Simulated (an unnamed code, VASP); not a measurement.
**Ca2AlO2: VASP beside the unnamed code**

```
Ca Al O
1.0
     4.10014    0.00000    0.00000
     0.00000    4.10014    0.00000
     0.00000    0.00000    5.47794
Ca Al O
2 1 2
Direct
  0.00000 0.50000 0.50000
  0.50000 0.00000 0.50000
  0.00000 0.00000 0.00000
  0.50000 0.50000 0.27003
  0.50000 0.50000 0.72997
```

Change from the starting cell: species swapped into the CeMg2Si2 type (P4/mmm, No. 123).

Alike in both runs: task relaxation of cell and atoms; functional PBE; k mesh 10 × 10 × 8; occupations gaussian, width 0.1 eV; no spin polarisation.

```csv
,VASP,unnamed code
version,VASP 6.6.1,unnamed code
potentials or method,"VASP PAW PBE potentials, release 64 (Ca_sv, Al, O)","scalar-relativistic, plane waves, PAW"
plane-wave cutoff (eV),600,420
valence electrons in the cell,35,35
```

VASP gave:

| Quantity | Value |
| --- | --- |
| gap on the k mesh at the Fermi level, each at its own relaxed structure (eV) | none |
| relaxed volume (Å³/atom) | 18.51 |
| relaxed length of the cell vector where the two differ most in proportion (Å) | 4.124 |

Q: What did the unnamed code give for the same quantities?

A: gap on the k mesh at the Fermi level, each at its own relaxed structure (eV): none; relaxed volume (Å³/atom): 18.42; relaxed length of the cell vector where the two differ most in proportion (Å): 4.110.

A gap of «none» marks a metal or a gap that the smearing closes.

Run times:

|  | VASP | unnamed code |
| --- | --- | --- |
| wall time | not given | 72 s |
| run on | 1 core | 1 thread |
| processor | Intel Xeon 6975P-C (Granite Rapids) | Arm Neoverse V1 |
| launch command | `mpirun -np 1 vasp_std > vasp.out` | `dft run input.yaml --threads 1 --pin off --max-ram 2560MiB --backend cpu --events-out ev --progress --plain --runs-dir out` |

Each time is that of a single run on a shared host, so it is rough. The unnamed code's time covers its whole relaxation, of 5 steps. The unnamed code was a development build.
